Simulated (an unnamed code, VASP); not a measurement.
# Two plane-wave programs on CdInS2

Contents of INCAR:

```
SYSTEM = CdInS2
PREC = Accurate
ENCUT = 520
EDIFF = 1E-7
ISMEAR = 0
SIGMA = 0.15
LREAL = .False.
LASPH = .True.
NELM = 80
ALGO = Normal
ISIF = 2
LWAVE = .False.
LCHARG = .True.
GGA = PE
LELF = .True.
LVHAR = .True.
NBANDS = 26
```

KPOINTS

```
Automatic mesh
0
Gamma
  12 12 6
  0 0 0
```

The input POSCAR:

```
CdInS2
1.0
    4.0863836495      0.0000000000      0.0000000000
   -2.0431918247      3.5389120501      0.0000000000
    0.0000000000      0.0000000000      6.1115953862
Cd In S
1 1 2
Direct
    0.0000000000      0.0000000000      0.0000000000
    0.0000000000      0.0000000000      0.5000000000
    0.6666666667      0.3333333333      0.7211797945
    0.3333333333      0.6666666667      0.2788202055
```

Input for the unnamed code:

```yaml
crystal:
  lattice:
    - [4.0863836495, 0.0, 0.0]
    - [-2.0431918247, 3.5389120501, 0.0]
    - [0.0, 0.0, 6.1115953862]
  atoms:
    - { symbol: Cd, position: [0.0, 0.0, 0.0] }
    - { symbol: In, position: [0.0, 0.0, 0.5] }
    - { symbol: S, position: [0.6666666667, 0.3333333333, 0.7211797945] }
    - { symbol: S, position: [0.3333333333, 0.6666666667, 0.2788202055] }
basis:
  ecutwfc: 420
kpoints:
  mp_grid: { grid: [12, 12, 6] }
hamiltonian:
  xc: pbe
scf:
  occupations: { method: gaussian, width: 0.15 }
output:
  forces: true
  stress: true
  eigenvalues: true
```

Alike in both runs: task single point; functional PBE; k mesh 12 × 12 × 6; occupations gaussian, width 0.15 eV; no spin polarisation.

```csv
,VASP,unnamed code
version,VASP 6.6.1,unnamed code
potentials or method,"VASP PAW PBE potentials, release 64 (Cd, In_d, S)","scalar-relativistic, plane waves, PAW"
plane-wave cutoff (eV),520,420
valence electrons in the cell,37,45
```

VASP gave:

- gap on the k mesh at the Fermi level (eV): none
- pressure (GPa): 2.8
- traceless stress, the component that is largest in VASP (GPa): 7.16
- rms of the force components (eV/Å): 0.369

Question: What did the unnamed code give for the same quantities?

Answer: gap on the k mesh at the Fermi level (eV): none; pressure (GPa): 2.7; traceless stress, the component that is largest in VASP (GPa): 7.13; rms of the force components (eV/Å): 0.378.

Atom by atom the forces differ by 0.008 eV/Å (rms over components). A gap of «none» marks a metal or a gap that the smearing closes. The functional is the same, so the differences come from potentials, cutoffs and numerics. VASP's potentials hold 37 valence electrons a cell and the unnamed code's 45, so a difference there can come from the potentials and not from the codes.

Time and hardware:

|  | unnamed code | VASP |
| --- | --- | --- |
| wall time | 8.2 s | not given |
| run on | 2 threads | 1 core |
| processor | Intel Xeon at 2.7 GHz | Intel Xeon 8259CL |
| launch command | `dft run input.yaml --threads 2 --pin off --max-ram 4096MiB --backend cpu --events-out ev --progress --plain --runs-dir out` | `mpirun -np 1 vasp_std > vasp.out` |

Each time is that of a single run on a host shared with other jobs, which can slow it. A time includes anything else that the run computed. The unnamed code was a development build.
